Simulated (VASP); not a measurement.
**HfH3: single point with PBEsol**

HfH3:

```
CELL_PARAMETERS angstrom
-1.51737 1.51271 3.06452
1.50010 -1.52301 3.06101
1.54683 1.55246 -3.06970
ATOMIC_POSITIONS crystal
Hf 0.99757 0.99572 0.99089
H 0.73274 0.25752 0.48570
H 0.22152 0.72144 0.48195
H 0.50363 0.51251 0.97904
```

| Item | Value |
| --- | --- |
| Program | VASP 6.6.1 |
| Task | single point |
| Functional | PBEsol |
| Potentials or basis | VASP PAW PBE potentials, release 64 (Hf_pv, H) |
| Cutoff | 520 eV |
| k mesh | 4 × 4 × 6 |
| Occupations | gaussian, width 0.1 eV |
| Spin | no spin polarisation |

* Pressure: -5.8 GPa
* Largest force: 0.531 eV/Å

Forces on the atoms (eV/Å):
```
Hf   0.032 -0.117 -0.172
H   -0.134  0.098  0.073
H    0.096 -0.020  0.522
H    0.006  0.040 -0.422
```

Stress tensor (GPa, compression positive):
```
-3.16 -1.37  1.24
-1.37 -4.70  0.85
 1.24  0.85 -9.47
```

Levels at points of the mesh, in eV from the Fermi level:
```tsv
k point	band 4	band 5	band 6	band 7	band 8	band 9	band 10	band 11
(0.00, 0.00, 0.00)	-12.23	-3.78	-2.07	-0.39	0.90	1.00	4.15	6.14
(0.50, 0.00, 0.00)	-8.11	-6.81	-2.29	-1.79	0.91	2.55	3.11	6.78
(0.00, 0.50, 0.00)	-8.04	-6.89	-2.24	-1.54	0.80	2.45	3.16	6.94
(0.50, 0.50, 0.00)	-7.58	-6.95	-4.34	1.20	1.29	3.28	5.09	6.37
(0.00, 0.00, 0.50)	-7.59	-6.72	-4.63	0.98	1.18	3.45	5.44	6.39
(0.50, 0.00, 0.50)	-8.24	-6.80	-2.23	-1.42	0.78	2.44	3.10	6.92
(0.00, 0.50, 0.50)	-8.28	-6.69	-2.35	-1.65	0.89	2.54	3.06	6.76
(0.50, 0.50, 0.50)	-8.68	-7.52	-4.95	3.51	3.63	3.68	4.51	6.09
```

Run time: 17 s on 1 thread of Intel(R) Xeon(R) 6975P-C (Granite Rapids), with other jobs on the host, peak memory 0.16 GiB.

Caveat: the k points lie up to 0.58 Å⁻¹ apart; the PAW data sets were made with another functional, which shifts forces and pressure a little; spin-orbit coupling is left out, which moves the levels of the heavy elements.
